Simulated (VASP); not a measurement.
The system is PdS2.

```
Pd S
1.0
     0.00000    2.95401    2.95401
     2.95401    0.00000    2.95401
     2.95401    2.95401    0.00000
Pd S
1 2
Direct
  0.00000 0.00000 0.00000
  0.25000 0.25000 0.25000
  0.75000 0.75000 0.75000
```

Base run:

- Program: VASP 6.6.1
- Functional: LDA
- Potentials or basis: VASP PAW LDA potentials, release 64 (Pd, S)
- Cutoff: 500 eV
- k mesh: 6 × 6 × 6
- Occupations: gaussian, width 0.05 eV
- Spin: collinear spin
- Starting moments: [1.32, 1.3, 1.3] μB
- Fixed moment: 4.4 μB
- Hubbard terms: Pd d U = 3.0 eV, J = 0.9 eV

Its results: pressure 7.1 GPa; net moment 4.40 μB per cell; site moments Pd +1.34; S +0.98 μB.

Task: The run is repeated on the same cell with these changes: fixed moment from 4.4 μB to none; moments at the start from [1.32, 1.3, 1.3] to [0.16, 0.07, 0.07]. What comes out?

Result: Pressure -5.9 GPa; net moment 0.36 μB per cell; site moments Pd +0.20; S +0.06 μB.

Caveats: the cell stands under pressure (at least some runs); the total moment is fixed, so each spin has its own Fermi level and the state may be an excited one (at least some runs); the cell stands under tension (at least some runs); a moment this small can come from the mesh or the smearing (at least some runs).

Of two timed runs behind this (LDA+U single point; inputs of 3 atoms), the shorter took 18 s of wall time and the longer 76 s, on one MPI rank of AMD EPYC (Zen 3) or Intel Xeon 8481C. Launch command: `mpirun -np 1 vasp_std > vasp.out`. The hosts were shared with other jobs.
